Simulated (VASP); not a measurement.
CoBr4, 5 atoms in the cell. It takes space group P-43m (No. 215, cubic). The conventional cell has a = 5.659 Å, b = 5.659 Å, c = 5.659 Å, α = 90.00°, β = 90.00°, γ = 90.00°. Co (site symmetry -43m) has 4 Br at 2.39 Å within 3.2 Å. Br (site symmetry 3m) has 1 Co at 2.39 Å within 3.2 Å. The cell was generated, and may not be a known phase.

- Program: VASP 6.6.1
- Task: relaxation of cell and atoms
- Functional: PBE
- Potentials or basis: VASP PAW PBE potentials, release 64 (Co, Br)
- Cutoff: 600 eV
- k mesh: 4 × 4 × 4
- Occupations: gaussian, width 0.1 eV
- Spin: collinear spin, ferromagnetic start
- Starting moments: [3.0, 0.0, 0.0, 0.0, 0.0] μB
- Dipole correction: no
- Further INCAR settings: ALGO = Normal; EDIFF = 1e-06; IBRION = 2; EDIFFG = -0.04; NSW = 90; ISIF = 3

Potentials or basis: VASP PAW PBE potentials, release 64 (Co, Br).

The run is started by

```sh
$ cat potpaw_PBE.64/Co/POTCAR potpaw_PBE.64/Br/POTCAR > POTCAR
$ mpirun -np 1 vasp_std > vasp.out
```

Hardware: 1 thread of Intel(R) Xeon(R) Platinum 8488C (Sapphire Rapids) (shared host).

Problem. Estimate the wall time of this run.

Solution. It took 23 min on 1 thread of Intel(R) Xeon(R) Platinum 8488C (Sapphire Rapids), on a shared host, peak memory 0.45 GiB. Counts: scf iterations 176, k points 10, ion steps 15.
